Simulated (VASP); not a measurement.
# SnGeN2 (Ima2) in VASP: single point with PBE

Aim: the single point of SnGeN2 with PBE.

Program: VASP 6.6.1. These are calculated values, not measurements. Logs are shortened: lines on timing, memory, paths and dates and some standing lists are left out, and cuts for length are marked.

## Step 1: The cell of the first run

The structure is orthorhombic, space group Ima2 (No. 46). Conventional cell: a = 5.703 Å, b = 7.804 Å, c = 5.150 Å, α = 90.00°, β = 90.00°, γ = 90.00°. Within 3.1 Å of Sn (site symmetry m) lie 5 N at 2.28 to 3.03 Å and 1 Ge at 3.02 Å. Within 2.4 Å of Ge (site symmetry m) lie 4 N at 1.84 to 1.92 Å. Within 2.4 Å of N (site symmetry m) lie 2 Ge at 1.84 to 1.88 Å and 1 Sn at 2.30 Å. N (site symmetry 2) has 2 Ge at 1.92 Å and 2 Sn at 2.28 Å within 2.6 Å.

## Step 2: Single point, PBE

INCAR

```
SYSTEM = SnGeN2
ALGO = Normal
EDIFF = 1E-6
ENCUT = 600
GGA = PE
GGA_COMPAT = .FALSE.
ISIF = 2
ISMEAR = 0
LASPH = .TRUE.
LCHARG = .TRUE.
LELF = .TRUE.
LREAL = .FALSE.
LVHAR = .TRUE.
LWAVE = .FALSE.
NBANDS = 48
NELM = 120
PREC = Accurate
SIGMA = 0.1
```

KPOINTS

```
k-points
0
G
  4 4 4
  0 0 0
```

POSCAR

```
SnGeN2
1.0
   -2.8516058900      3.9018890900      2.5748195600
    2.8516058900     -3.9018890900      2.5748195600
    2.8516058900      3.9018890900     -2.5748195600
Sn Ge N
2 2 4
Direct
    0.8175299800      0.4490619900      0.8684679900
    0.5805940000      0.9490619900      0.1315320100
    0.3842580100      0.5022800000      0.3819780100
    0.1203019800      0.0022800000      0.6180219900
    0.0408620100      0.1450390000      0.3958230100
    0.7492160000      0.6450390000      0.6041769900
    0.4036200000      0.9036200000      0.5000000000
    0.4036200000      0.4036200000      0.0000000000
```

Potentials or basis: VASP PAW PBE potentials, release 64 (Sn_d, Ge_d, N).

Started as:

```sh
> cat potpaw_PBE.64/Sn_d/POTCAR potpaw_PBE.64/Ge_d/POTCAR potpaw_PBE.64/N/POTCAR > POTCAR
> mpirun -np 1 vasp_std > vasp.out
```

OUTCAR:

```text
SYSTEM = SnGeN2
   EDIFF = 1E-6
   ENCUT = 600
   GGA = PE
   ISIF = 2
   ISMEAR = 0
   LASPH = .TRUE.
   LREAL = .FALSE.
   NELM = 120
   PREC = Accurate

 ion  position               nearest neighbor table
   1  0.818  0.449  0.868-   7 2.28   8 2.28   6 2.30   4 3.02   2 3.29   2 3.29   2 3.40   2 3.40

   2  0.581  0.949  0.132-   7 2.28   8 2.28   5 2.30   3 3.02   1 3.29   1 3.29   1 3.40   1 3.40

   3  0.384  0.502  0.382-   5 1.84   6 1.88   8 1.92   7 1.92   2 3.02
   4  0.120  0.002  0.618-   6 1.84   5 1.88   8 1.92   7 1.92   1 3.02
   5  0.041  0.145  0.396-   3 1.84   4 1.88   2 2.30
   6  0.749  0.645  0.604-   4 1.84   3 1.88   1 2.30
   7  0.404  0.904  0.500-   3 1.92   4 1.92   2 2.28   1 2.28
   8  0.404  0.404  0.000-   3 1.92   4 1.92   2 2.28   1 2.28

  LATTYP: Found a body centered orthorhombic cell.
 ALAT       =     5.1496391200
 B/A-ratio  =     1.1074973696
 C/A-ratio  =     1.5154029240

  Lattice vectors:

 A1 = (   2.8516058900,  -3.9018890900,   2.5748195600)
 A2 = (  -2.8516058900,  -3.9018890900,  -2.5748195600)
 A3 = (   2.8516058900,   3.9018890900,  -2.5748195600)

Analysis of symmetry for initial positions (statically):
=====================================================================
 Subroutine PRICEL returns:
 Original cell was already a primitive cell.

 Routine SETGRP: Setting up the symmetry group for a
 body centered orthorhombic supercell.

 Subroutine GETGRP returns: Found  4 space group operations
 (whereof  2 operations were pure point group operations)
 out of a pool of  8 trial point group operations.

The static configuration has the point symmetry C_2 .
 The point group associated with its full space group is C_2v.

Analysis of symmetry for dynamics (positions and initial velocities):
=====================================================================
 Subroutine PRICEL returns:
 Original cell was already a primitive cell.

 Routine SETGRP: Setting up the symmetry group for a
 body centered orthorhombic supercell.

 Subroutine GETGRP returns: Found  4 space group operations
 (whereof  2 operations were pure point group operations)
 out of a pool of  8 trial point group operations.

The dynamic configuration has the point symmetry C_2 .
 The point group associated with its full space group is C_2v.

 Subroutine INISYM returns: Found  4 space group operations
 (whereof  2 operations are pure point group operations),
 and found     1 'primitive' translations

----------------------------------------------------------------------------------------

                                     Primitive cell

  volume of cell :     114.5965

  direct lattice vectors                    reciprocal lattice vectors
    -2.851605890  3.901889090  2.574819560     0.000000000  0.128143058  0.194188365
     2.851605890 -3.901889090  2.574819560     0.175339798  0.000000000  0.194188365
     2.851605890  3.901889090 -2.574819560     0.175339798  0.128143058  0.000000000

  length of vectors
     5.475955660  5.475955660  5.475955660     0.232658042  0.261635559  0.217174326

  position of ions in fractional coordinates (direct lattice)
     0.817529980  0.449061990  0.868467990
     0.580594000  0.949061990  0.131532010
     0.384258010  0.502280000  0.381978010
     0.120301980  0.002280000  0.618021990
     0.040862010  0.145039000  0.395823010
     0.749216000  0.645039000  0.604176990
     0.403620000  0.903620000  0.500000000
     0.403620000  0.403620000  0.000000000

  ion indices of the primitive-cell ions
   primitive index   ion index
                 1           1
                 2           2
                 3           3
                 4           4
                 5           5
                 6           6
                 7           7
                 8           8

----------------------------------------------------------------------------------------

 KPOINTS: k-points

Automatic generation of k-mesh.
 Grid dimensions read from file:
 generate k-points for:    4    4    4

 Generating k-lattice:

  Cartesian coordinates                     Fractional coordinates (reciprocal lattice)
     0.000000000  0.032035765  0.048547091     0.250000000  0.000000000 -0.000000000
     0.043834949  0.000000000  0.048547091     0.000000000  0.250000000 -0.000000000
     0.043834949  0.032035765  0.000000000     0.000000000  0.000000000  0.250000000

  Length of vectors
     0.058164510  0.065408890  0.054293582

  Shift w.r.t. Gamma in fractional coordinates (k-lattice)
     0.000000000  0.000000000  0.000000000

 Subroutine IBZKPT returns following result:
 ===========================================

 Found     18 irreducible k-points:

 Following reciprocal coordinates:
            Coordinates               Weight
  0.000000  0.000000  0.000000      1.000000
  0.250000  0.000000  0.000000      4.000000
  0.500000  0.000000  0.000000      2.000000
  0.000000  0.250000 -0.000000      4.000000
  0.250000  0.250000  0.000000      8.000000
  0.500000  0.250000 -0.000000      8.000000
[... 10 lines left out ...]
 -0.250000 -0.250000  0.250000      2.000000
  0.500000  0.500000  0.500000      1.000000
   k-points           NKPTS =     18   k-points in BZ     NKDIM =     18   number of bands    NBANDS=     48
   number of dos      NEDOS =    301   number of ions     NIONS =      8
   total plane-waves  NPLWV = 110592
   dimension x,y,z NGX =    48 NGY =   48 NGZ =   48
   dimension x,y,z NGXF=    96 NGYF=   96 NGZF=   96
   ions per type =               2   2   4
   NGX,Y,Z   is equivalent  to a cutoff of  14.57, 14.57, 14.57 a.u.
   NGXF,Y,Z  is equivalent  to a cutoff of  29.14, 29.14, 29.14 a.u.
 SYSTEM =  SnGeN2
   PREC   = accura    normal or accurate (medium, high low for compatibility)
   ISTART =      0    job   : 0-new  1-cont  2-samecut
   ICHARG =      2    charge: 1-file 2-atom 10-const
   ISPIN  =      1    spin polarized calculation?
   LNONCOLLINEAR =      F non collinear calculations
   LSORBIT =      F    spin-orbit coupling
   LASPH  =      T    aspherical Exc in radial PAW
   ENCUT  =  600.0 eV  44.10 Ry    6.64 a.u.  10.94 10.94 10.94*2*pi/ulx,y,z
   NELM   =    120;   NELMIN=  2; NELMDL= -5     # of ELM steps
   EDIFF  = 0.1E-05   stopping-criterion for ELM
   LREAL  =      F    real-space projection
   EDIFFG = 0.1E-04   stopping-criterion for IOM
   NSW    =      0    number of steps for IOM
   IBRION =     -1    ionic relax: 0-MD 1-quasi-New 2-CG
   NFREE  =      0    steps in history (QN), initial steepest desc. (CG)
   ISIF   =      2    stress and relaxation
   ISYM   =      2    0-nonsym 1-usesym 2-fastsym
   POTIM  = 0.5000    time-step for ionic-motion
   TEBEG  =    0.0;   TEEND  =   0.0 temperature during run
   PSTRESS=    0.0 pullay stress
   NELECT =      76.0000    total number of electrons
   NUPDOWN=      -1.0000    fix difference up-down
   EMIN   =  10.00;   EMAX   =-10.00  energy-range for DOS
   EFERMI =   0.00;   METHOD = LEGACY
   ISMEAR =     0;   SIGMA  =   0.10  broadening in eV -4-tet -1-fermi 0-gaus
   EFERMI_NEDOS =   21; number of points for ismear=-14 and -15
   IALGO  =     38    algorithm
   IMIX   =      4    mixing-type and parameters
     AMIX     =   0.40;   BMIX     =  1.00
     AMIX_MAG =   1.60;   BMIX_MAG =  1.00
  volume/ion in A,a.u.               =      14.32        96.67
  Fermi-wavevector in a.u.,A,eV,Ry     =   1.427652  2.697871 27.731253  2.038190
  Thomas-Fermi vector in A             =   2.547798
   LORBIT       =      0    0 simple, 1 ext, 2 COOP (PROOUT), +10 PAW based schemes
   GGA     = PE    functional components
   LHFCALC =     F    Hartree Fock is set to
   AEXX    =    0.0000 exact exchange contribution
   IVDW    =     0    specifies the selected vdW correction
   LEPSILON=     F    determine dielectric tensor
   LRPA    =     F    only Hartree local field effects (RPA)
 non-spin polarized calculation
 Gauss-broadening in eV      SIGMA  =   0.10
  energy-cutoff  :      600.00
  volume of cell :      114.60
 maximum number of plane-waves:      3846
 NGX is ok and might be reduce to    48
   NGX = 21   NGY = 21   NGZ = 21

 number of electron      76.0000004 magnetization

 Free energy of the ion-electron system (eV)
  ---------------------------------------------------
  ext. energy  EPLUGINS =         0.00000000
  ---------------------------------------------------
  free energy    TOTEN  =       -49.12185867 eV

  energy without entropy =      -49.12185867  energy(sigma->0) =      -49.12185867

 E-fermi :   7.7559     XC(G=0): -11.0818

 val. band max:        7.2902091374   @ k =  -0.2500   0.2500   0.2500
 cond. band min:       8.5713993087   @ k =   0.0000   0.0000   0.0000
 fundamental gap:      1.2811901713
 Fermi energy:         7.7559055015

 k-point     1 :       0.0000    0.0000    0.0000
  band No.  band energies     occupation
      1     -17.8804      2.00000
      2     -17.8524      2.00000
      3     -17.8451      2.00000
      4     -17.7927      2.00000
      5     -17.7897      2.00000
      6     -17.7863      2.00000
[... 40 lines left out ...]
     47      14.2139      0.00000
     48      14.6302      0.00000

 k-point     2 :       0.2500    0.0000    0.0000
  band No.  band energies     occupation
      1     -17.8745      2.00000
      2     -17.8543      2.00000
      3     -17.8454      2.00000
      4     -17.7939      2.00000
      5     -17.7928      2.00000
      6     -17.7866      2.00000
[... 40 lines left out ...]
     47      13.8893      0.00000
     48      14.5379      0.00000

 k-point     3 :       0.5000    0.0000    0.0000
  band No.  band energies     occupation
      1     -17.8657      2.00000
      2     -17.8587      2.00000
      3     -17.8458      2.00000
      4     -17.7994      2.00000
      5     -17.7929      2.00000
      6     -17.7860      2.00000
[... 754 lines left out ...]
     47      13.9410      0.00000
     48      14.7313      0.00000

 k-point    18 :       0.5000    0.5000    0.5000
  band No.  band energies     occupation
      1     -17.8815      2.00000
      2     -17.8460      2.00000
      3     -17.8338      2.00000
      4     -17.8084      2.00000
      5     -17.7921      2.00000
      6     -17.7913      2.00000
[... 40 lines left out ...]
     47      13.5770      0.00000
     48      14.2782      0.00000

------------------------ aborting loop because EDIFF is reached ----------------------------------------

  FORCE on cell =-STRESS in cart. coord.  units (eV):
  Direction    XX          YY          ZZ          XY          YZ          ZX
  --------------------------------------------------------------------------------------
  -------------------------------------------------------------------------------------
  Total        0.1408694      0.2106729      0.2729729      0.0000000      0.0000000      0.0000000
  in kB        1.9695001      2.9454260      3.8164443      0.0000000      0.0000000      0.0000000
  external PRESSURE =       2.9104568 kB  Pullay stress =       0.0000000 kB

 VOLUME and BASIS-vectors are now :
 -----------------------------------------------------------------------------
  energy-cutoff  :      600.00
  volume of cell :      114.60
      direct lattice vectors                 reciprocal lattice vectors
    -2.851605890  3.901889090  2.574819560     0.000000000  0.128143058  0.194188365
     2.851605890 -3.901889090  2.574819560     0.175339798  0.000000000  0.194188365
     2.851605890  3.901889090 -2.574819560     0.175339798  0.128143058  0.000000000

 POSITION                                       TOTAL-FORCE (eV/Angst)
 -----------------------------------------------------------------------------------
      1.42580      4.82639      1.02510        -0.000000      0.014769      0.013407
      1.42580     -0.92450      3.59992         0.000000     -0.014769      0.013407
      1.42580      1.02993      1.29915         0.000000     -0.008804      0.013643
      1.42580      2.87196     -1.27567        -0.000000      0.008804      0.013643
      1.42580      1.13797     -0.54051        -0.000000     -0.016754     -0.026043
      1.42580      2.76392      2.03431         0.000000      0.016754     -0.026043
      2.85161      0.00000      2.07850         0.000000     -0.000000     -0.001007
      0.00000      0.00000      2.07850         0.000000     -0.000000     -0.001007
 -----------------------------------------------------------------------------------
    total drift:                                0.000013     -0.000003      0.000392

  FREE ENERGIE OF THE ION-ELECTRON SYSTEM (eV)
  ---------------------------------------------------
  free  energy   TOTEN  =       -49.1218586745 eV

  energy  without entropy=      -49.1218586745  energy(sigma->0) =      -49.12185867
```

Run time: 3.5 min. Hardware: 1 thread of Intel Xeon 8481C, shared host; peak memory 0.38 GiB.

Results:

```
Free energy            : -49.1219 eV
Pressure               : 0.3 GPa
Largest force          : 0.031 eV/Å
Band gap on the k mesh : 1.28 eV (least direct gap 1.54 eV)
```

Forces on the atoms (eV/Å):
```
Sn   0.000  0.015  0.013
Sn   0.000 -0.015  0.013
Ge   0.000 -0.009  0.014
Ge   0.000  0.009  0.014
N    0.000 -0.017 -0.026
N    0.000  0.017 -0.026
N    0.000  0.000 -0.001
N    0.000  0.000 -0.001
```

Stress tensor (GPa, compression positive):
```
0.20 0.00 0.00
0.00 0.29 0.00
0.00 0.00 0.38
```

Levels at points of the mesh, in eV from the valence-band top:
```tsv
k point	band 36	band 37	band 38	band 39	band 40	band 41
(0.00, 0.00, 0.00)	-1.96	-1.16	-0.93	1.28	1.35	4.70
(0.50, 0.00, 0.00)	-1.69	-1.27	-0.72	2.08	2.69	3.15
(0.00, 0.50, 0.00)	-2.17	-0.86	-0.86	3.03	3.03	3.33
(0.50, 0.50, 0.00)	-1.79	-1.05	-0.06	1.49	2.20	3.24
(0.50, 0.50, 0.50)	-1.60	-1.46	-0.75	1.66	3.33	3.37
```

Caveat: spin-orbit coupling is left out, which moves the levels of the heavy elements. A k mesh can miss the band edges.
